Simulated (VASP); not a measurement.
# ZnCd2S3 (P4/mmm) in VASP: further runs

The runs below take ZnCd2S3 through relaxation of cell and atoms, single point, with PBE.

Program: VASP 6.6.1. These are calculated values, not measurements. Logs are shortened: lines on timing, memory, paths and dates and some standing lists are left out, and cuts for length are marked.

## (1) The cell of the first run

The structure is tetragonal, space group P4/mmm (No. 123). The conventional cell has a = 4.894 Å, b = 4.894 Å, c = 5.536 Å, α = 90.00°, β = 90.00°, γ = 90.00°. Zn (site symmetry 4/mmm) has 4 S at 2.45 Å within 3.2 Å. Within 3.7 Å of Cd (site symmetry mmm) lie 6 S at 2.77 to 3.69 Å and 4 Cd at 3.46 Å and 4 Zn at 3.69 Å. S (site symmetry mmm) has 2 Zn at 2.45 Å and 2 S at 2.45 Å and 2 Cd at 2.77 Å within 3.2 Å. Within 3.2 Å of S (site symmetry 4/mmm) lie 4 S at 2.45 Å.

The cell was generated, and may not be a known phase.

## (2) Relaxation of cell and atoms, PBE

Contents of INCAR:

```
SYSTEM = ZnCd2S3
ALGO = Normal ; EDIFF = 1E-7
EDIFFG = -0.04 ; ENCUT = 600
GGA = PE ; IBRION = 2
ISIF = 3 ; ISMEAR = 0
LASPH = .TRUE. ; LCHARG = .FALSE.
LREAL = .FALSE. ; LWAVE = .FALSE.
NELM = 60 ; NSW = 90
PREC = Accurate ; SIGMA = 0.1
```

Contents of KPOINTS:

```
k-points
0
G
  4 4 4
  0 0 0
```

Contents of POSCAR:

```
ZnCd2S3
1.0
    4.8940323453      0.0000000000      0.0000000000
    0.0000000000      4.8940323453      0.0000000000
    0.0000000000      0.0000000000      5.5358584635
Zn Cd S
1 2 3
Direct
    0.5000000000      0.5000000000      0.5000000000
    0.0000000000      0.5000000000      0.0000000000
    0.5000000000      0.0000000000      0.0000000000
    0.0000000000      0.5000000000      0.5000000000
    0.5000000000      0.0000000000      0.5000000000
    0.0000000000      0.0000000000      0.5000000000
```

Potentials or basis: VASP PAW PBE potentials, release 64 (Zn, Cd, S).

On the command line:

```bash
$ cat potpaw_PBE.64/Zn/POTCAR potpaw_PBE.64/Cd/POTCAR potpaw_PBE.64/S/POTCAR > POTCAR
$ mpirun -np 1 vasp_std > vasp.out
```

OUTCAR:

```text
SYSTEM = ZnCd2S3
   EDIFF = 1E-7
   EDIFFG = -0.04
   ENCUT = 600
   GGA = PE
   IBRION = 2
   ISIF = 3
   ISMEAR = 0
   LASPH = .TRUE.
   LREAL = .FALSE.
   NELM = 60
   NSW = 90
   PREC = Accurate

 ion  position               nearest neighbor table
   1  0.500  0.500  0.500-   4 2.45   5 2.45   5 2.45   4 2.45
   2  0.000  0.500  0.000-   4 2.77   4 2.77   3 3.46   3 3.46   3 3.46   3 3.46
   3  0.500  0.000  0.000-   5 2.77   5 2.77   2 3.46   2 3.46   2 3.46   2 3.46
   4  0.000  0.500  0.500-   1 2.45   6 2.45   6 2.45   1 2.45   2 2.77   2 2.77
   5  0.500  0.000  0.500-   1 2.45   6 2.45   1 2.45   6 2.45   3 2.77   3 2.77
   6  0.000  0.000  0.500-   4 2.45   5 2.45   4 2.45   5 2.45

  LATTYP: Found a simple tetragonal cell.
 ALAT       =     4.8940323453
 C/A-ratio  =     1.1311446417

  Lattice vectors:

 A1 = (   4.8940323453,   0.0000000000,   0.0000000000)
 A2 = (   0.0000000000,   4.8940323453,   0.0000000000)
 A3 = (   0.0000000000,   0.0000000000,   5.5358584635)

Analysis of symmetry for initial positions (statically):
=====================================================================
 Subroutine PRICEL returns:
 Original cell was already a primitive cell.

 Routine SETGRP: Setting up the symmetry group for a
 simple tetragonal supercell.

 Subroutine GETGRP returns: Found 16 space group operations
 (whereof 16 operations were pure point group operations)
 out of a pool of 16 trial point group operations.

The static configuration has the point symmetry D_4h.

Analysis of symmetry for dynamics (positions and initial velocities):
=====================================================================
 Subroutine PRICEL returns:
 Original cell was already a primitive cell.

 Routine SETGRP: Setting up the symmetry group for a
 simple tetragonal supercell.

 Subroutine GETGRP returns: Found 16 space group operations
 (whereof 16 operations were pure point group operations)
 out of a pool of 16 trial point group operations.

The dynamic configuration has the point symmetry D_4h.

 Subroutine INISYM returns: Found 16 space group operations
 (whereof 16 operations are pure point group operations),
 and found     1 'primitive' translations

----------------------------------------------------------------------------------------

                                     Primitive cell

  volume of cell :     132.5924

  direct lattice vectors                    reciprocal lattice vectors
     4.894032345  0.000000000  0.000000000     0.204330484  0.000000000  0.000000000
     0.000000000  4.894032345  0.000000000     0.000000000  0.204330484  0.000000000
     0.000000000  0.000000000  5.535858464     0.000000000  0.000000000  0.180640457

  length of vectors
     4.894032345  4.894032345  5.535858464     0.204330484  0.204330484  0.180640457

  position of ions in fractional coordinates (direct lattice)
     0.500000000  0.500000000  0.500000000
     0.000000000  0.500000000  0.000000000
     0.500000000  0.000000000  0.000000000
     0.000000000  0.500000000  0.500000000
     0.500000000  0.000000000  0.500000000
     0.000000000  0.000000000  0.500000000

  ion indices of the primitive-cell ions
   primitive index   ion index
                 1           1
                 2           2
                 3           3
                 4           4
                 5           5
                 6           6

----------------------------------------------------------------------------------------

 KPOINTS: k-points

Automatic generation of k-mesh.
 Grid dimensions read from file:
 generate k-points for:    4    4    4

 Generating k-lattice:

  Cartesian coordinates                     Fractional coordinates (reciprocal lattice)
     0.051082621  0.000000000  0.000000000     0.250000000  0.000000000  0.000000000
     0.000000000  0.051082621  0.000000000     0.000000000  0.250000000  0.000000000
     0.000000000  0.000000000  0.045160114     0.000000000  0.000000000  0.250000000

  Length of vectors
     0.051082621  0.051082621  0.045160114

  Shift w.r.t. Gamma in fractional coordinates (k-lattice)
     0.000000000  0.000000000  0.000000000

 Subroutine IBZKPT returns following result:
 ===========================================

 Found     18 irreducible k-points:

 Following reciprocal coordinates:
            Coordinates               Weight
  0.000000  0.000000  0.000000      1.000000
  0.250000  0.000000  0.000000      4.000000
  0.500000  0.000000  0.000000      2.000000
  0.250000  0.250000  0.000000      4.000000
  0.500000  0.250000  0.000000      4.000000
  0.500000  0.500000  0.000000      1.000000
[... 10 lines left out ...]
  0.500000  0.250000  0.500000      4.000000
  0.500000  0.500000  0.500000      1.000000
   k-points           NKPTS =     18   k-points in BZ     NKDIM =     18   number of bands    NBANDS=     32
   number of dos      NEDOS =    301   number of ions     NIONS =      6
   total plane-waves  NPLWV =  76800
   dimension x,y,z NGX =    40 NGY =   40 NGZ =   48
   dimension x,y,z NGXF=    80 NGYF=   80 NGZF=   96
   ions per type =               1   2   3
   NGX,Y,Z   is equivalent  to a cutoff of  13.59, 13.59, 14.41 a.u.
   NGXF,Y,Z  is equivalent  to a cutoff of  27.18, 27.18, 28.83 a.u.
 SYSTEM =  ZnCd2S3
   PREC   = accura    normal or accurate (medium, high low for compatibility)
   ISTART =      0    job   : 0-new  1-cont  2-samecut
   ICHARG =      2    charge: 1-file 2-atom 10-const
   ISPIN  =      1    spin polarized calculation?
   LNONCOLLINEAR =      F non collinear calculations
   LSORBIT =      F    spin-orbit coupling
   LASPH  =      T    aspherical Exc in radial PAW
   ENCUT  =  600.0 eV  44.10 Ry    6.64 a.u.   9.77  9.77 11.06*2*pi/ulx,y,z
   NELM   =     60;   NELMIN=  2; NELMDL= -5     # of ELM steps
   EDIFF  = 0.1E-06   stopping-criterion for ELM
   LREAL  =      F    real-space projection
   EDIFFG = -.4E-01   stopping-criterion for IOM
   NSW    =     90    number of steps for IOM
   IBRION =      2    ionic relax: 0-MD 1-quasi-New 2-CG
   NFREE  =      1    steps in history (QN), initial steepest desc. (CG)
   ISIF   =      3    stress and relaxation
   ISYM   =      2    0-nonsym 1-usesym 2-fastsym
   POTIM  = 0.5000    time-step for ionic-motion
   TEBEG  =    0.0;   TEEND  =   0.0 temperature during run
   PSTRESS=    0.0 pullay stress
   NELECT =      54.0000    total number of electrons
   NUPDOWN=      -1.0000    fix difference up-down
   EMIN   =  10.00;   EMAX   =-10.00  energy-range for DOS
   EFERMI =   0.00;   METHOD = LEGACY
   ISMEAR =     0;   SIGMA  =   0.10  broadening in eV -4-tet -1-fermi 0-gaus
   EFERMI_NEDOS =   21; number of points for ismear=-14 and -15
   IALGO  =     38    algorithm
   IMIX   =      4    mixing-type and parameters
     AMIX     =   0.40;   BMIX     =  1.00
     AMIX_MAG =   1.60;   BMIX_MAG =  1.00
  volume/ion in A,a.u.               =      22.10       149.13
  Fermi-wavevector in a.u.,A,eV,Ry     =   1.213482  2.293148 20.035091  1.472538
  Thomas-Fermi vector in A             =   2.348932
   LORBIT       =      0    0 simple, 1 ext, 2 COOP (PROOUT), +10 PAW based schemes
   GGA     = PE    functional components
   LHFCALC =     F    Hartree Fock is set to
   AEXX    =    0.0000 exact exchange contribution
   IVDW    =     0    specifies the selected vdW correction
   LEPSILON=     F    determine dielectric tensor
   LRPA    =     F    only Hartree local field effects (RPA)
 conjugate gradient relaxation of ions
 non-spin polarized calculation
 Gauss-broadening in eV      SIGMA  =   0.10
  energy-cutoff  :      600.00
  volume of cell :      132.59
 maximum number of plane-waves:      4456
 NGX is ok and might be reduce to    40

--------------------------------------- Ionic step        1  -------------------------------------------

 number of electron      53.9999992 magnetization

 Free energy of the ion-electron system (eV)
  ---------------------------------------------------
  ext. energy  EPLUGINS =         0.00000000
  ---------------------------------------------------
  free energy    TOTEN  =       -14.48816556 eV

  energy without entropy =      -14.48156419  energy(sigma->0) =      -14.48486487

------------------------ aborting loop because EDIFF is reached ----------------------------------------

  FORCE on cell =-STRESS in cart. coord.  units (eV):
  Direction    XX          YY          ZZ          XY          YZ          ZX
  --------------------------------------------------------------------------------------
  -------------------------------------------------------------------------------------
  Total       -0.7021487     -0.7021487      2.2482362      0.0000000      0.0000000     -0.0000000
  in kB       -8.4843980     -8.4843980     27.1665118      0.0000000      0.0000000     -0.0000000
  external PRESSURE =       3.3992386 kB  Pullay stress =       0.0000000 kB

 VOLUME and BASIS-vectors are now :
 -----------------------------------------------------------------------------
  energy-cutoff  :      600.00
  volume of cell :      132.59
      direct lattice vectors                 reciprocal lattice vectors
     4.894032345  0.000000000  0.000000000     0.204330484  0.000000000  0.000000000
     0.000000000  4.894032345  0.000000000     0.000000000  0.204330484  0.000000000
     0.000000000  0.000000000  5.535858464     0.000000000  0.000000000  0.180640457

 POSITION                                       TOTAL-FORCE (eV/Angst)
 -----------------------------------------------------------------------------------
      2.44702      2.44702      2.76793         0.000000      0.000000      0.000000
      0.00000      2.44702      0.00000         0.000000      0.000000      0.000000
      2.44702      0.00000      0.00000         0.000000      0.000000      0.000000
      0.00000      2.44702      2.76793         0.000000      0.000000      0.000000
      2.44702      0.00000      2.76793         0.000000      0.000000      0.000000
      0.00000      0.00000      2.76793         0.000000      0.000000      0.000000
 -----------------------------------------------------------------------------------
    total drift:                               -0.000000      0.000000     -0.000000
[... 110 lines left out ...]
 POSITION                                       TOTAL-FORCE (eV/Angst)
 -----------------------------------------------------------------------------------
      2.42346      2.42346      2.85326         0.000000      0.000000      0.000000
      0.00000      2.42346     -0.00000         0.000000     -0.000000      0.000000
      2.42346      0.00000     -0.00000         0.000000     -0.000000      0.000000
      0.00000      2.42346      2.85326         0.000000      0.000000      0.000000
      2.42346      0.00000      2.85326         0.000000      0.000000      0.000000
      0.00000      0.00000      2.85326         0.000000      0.000000      0.000000
 -----------------------------------------------------------------------------------
    total drift:                               -0.000000      0.000000     -0.000000

  FREE ENERGIE OF THE ION-ELECTRON SYSTEM (eV)
  ---------------------------------------------------
  free  energy   TOTEN  =       -14.5291527637 eV

  energy  without entropy=      -14.5246633792  energy(sigma->0) =      -14.52690807

--------------------------------------- Ionic step        5  -------------------------------------------

 number of electron      53.9999989 magnetization

 Free energy of the ion-electron system (eV)
  ---------------------------------------------------
  ext. energy  EPLUGINS =         0.00000000
  ---------------------------------------------------
  free energy    TOTEN  =       -14.53035952 eV

  energy without entropy =      -14.52595569  energy(sigma->0) =      -14.52815761

 E-fermi :   2.9850     XC(G=0):  -9.6899

 val. band max:        2.8892741706   @ k =   0.2500   0.0000   0.5000
 cond. band min:       3.0436762677   @ k =   0.5000   0.0000   0.5000
 fundamental gap:      0.1544020972
 Fermi energy:         2.9850430885

 k-point     1 :       0.0000    0.0000    0.0000
  band No.  band energies     occupation
      1     -12.5857      2.00000
      2      -9.9600      2.00000
      3      -7.2962      2.00000
      4      -5.6168      2.00000
      5      -5.4880      2.00000
      6      -5.3438      2.00000
[... 24 lines left out ...]
     31       7.2933      0.00000
     32       7.6305      0.00000
[... 606 lines left out ...]
 VOLUME and BASIS-vectors are now :
 -----------------------------------------------------------------------------
  energy-cutoff  :      600.00
  volume of cell :      135.31
      direct lattice vectors                 reciprocal lattice vectors
     4.861648396  0.000000000 -0.000000000     0.205691551  0.000000000  0.000000000
     0.000000000  4.861648396  0.000000000    -0.000000000  0.205691551  0.000000000
     0.000000000 -0.000000000  5.724955996     0.000000000 -0.000000000  0.174673832

 POSITION                                       TOTAL-FORCE (eV/Angst)
 -----------------------------------------------------------------------------------
      2.43082      2.43082      2.86248         0.000000      0.000000      0.000000
      0.00000      2.43082      5.72496         0.000000      0.000000      0.000000
      2.43082      4.86165      5.72496         0.000000     -0.000000      0.000000
      0.00000      2.43082      2.86248         0.000000     -0.000000      0.000000
      2.43082     -0.00000      2.86248         0.000000     -0.000000      0.000000
      0.00000     -0.00000      2.86248         0.000000      0.000000      0.000000
 -----------------------------------------------------------------------------------
    total drift:                               -0.000000      0.000000     -0.000000

  FREE ENERGIE OF THE ION-ELECTRON SYSTEM (eV)
  ---------------------------------------------------
  free  energy   TOTEN  =       -14.5303595247 eV

  energy  without entropy=      -14.5259556947  energy(sigma->0) =      -14.52815761

 reached required accuracy - stopping structural energy minimisation
```

Wall time 2.7 min (1 thread of AMD EPYC 9R45 (Zen 5), shared host); peak memory 0.3 GiB.

What came out:

```yaml
Free_energy: -14.5304 eV
Relaxed_volume: 22.55 Å³/atom
Relaxed_cell: a = 4.862 Å, b = 4.862 Å, c = 5.725 Å, α = 90.00°, β = 90.00°, γ = 90.00°
Space_group_after_relaxing_to_0.1_Å: P4/mmm (No. 123)
Energy_gained_by_relaxing: 7.0 meV/atom
Ionic_steps: 5
Pressure_after_relaxing: -0.1 GPa
Band_gap_on_the_k_mesh: zero (bands 27 and 28 overlap by 2.12 eV)
```

The path:
| step | energy change (eV) | largest force (eV/Å) | pressure (GPa) | volume (Å³) |
| --- | --- | --- | --- | --- |
| 1 | 0.0000 | 0.0000 | 0.34 | 132.59 |
| 2 | -0.0342 | 0.0000 | 0.35 | 133.47 |
| 3 | -0.0409 | 0.0000 | 0.40 | 134.10 |
| 4 | -0.0410 | 0.0000 | 0.39 | 134.06 |
| 5 | -0.0422 | 0.0000 | -0.07 | 135.31 |

Final structure:
```yaml
crystal:
  lattice:
    - [4.86165, 0.00000, 0.00000]
    - [0.00000, 4.86165, 0.00000]
    - [0.00000, 0.00000, 5.72496]
  atoms:
    - { symbol: Zn, position: [0.50000, 0.50000, 0.50000] }
    - { symbol: Cd, position: [0.00000, 0.50000, 0.00000] }
    - { symbol: Cd, position: [0.50000, 0.00000, 0.00000] }
    - { symbol: S, position: [0.00000, 0.50000, 0.50000] }
    - { symbol: S, position: [0.50000, 0.00000, 0.50000] }
    - { symbol: S, position: [0.00000, 0.00000, 0.50000] }
```

Levels at points of the mesh, in eV from the Fermi level:
| k point | band 24 | band 25 | band 26 | band 27 | band 28 | band 29 | band 30 | band 31 |
| --- | --- | --- | --- | --- | --- | --- | --- | --- |
| (0.00, 0.00, 0.00) | -3.38 | -2.88 | -0.57 | -0.48 | 1.45 | 2.58 | 2.58 | 4.31 |
| (0.50, 0.00, 0.00) | -2.46 | -2.29 | -1.62 | -1.28 | -0.91 | 3.18 | 3.46 | 4.49 |
| (0.50, 0.50, 0.00) | -1.40 | -1.40 | -1.25 | -1.25 | -0.84 | -0.65 | 0.40 | 0.47 |
| (0.00, 0.00, 0.50) | -2.91 | -1.26 | -0.84 | 0.06 | 1.60 | 1.60 | 2.57 | 3.63 |
| (0.50, 0.00, 0.50) | -1.64 | -1.38 | -1.06 | 0.06 | 0.33 | 3.20 | 3.21 | 3.42 |
| (0.50, 0.50, 0.50) | -1.37 | -1.37 | -1.19 | -0.79 | -0.55 | 1.34 | 1.34 | 1.90 |

(Part 1 of 2 ends here.)

The gap in the log of VASP goes by the Fermi energy; the results here count the filled bands.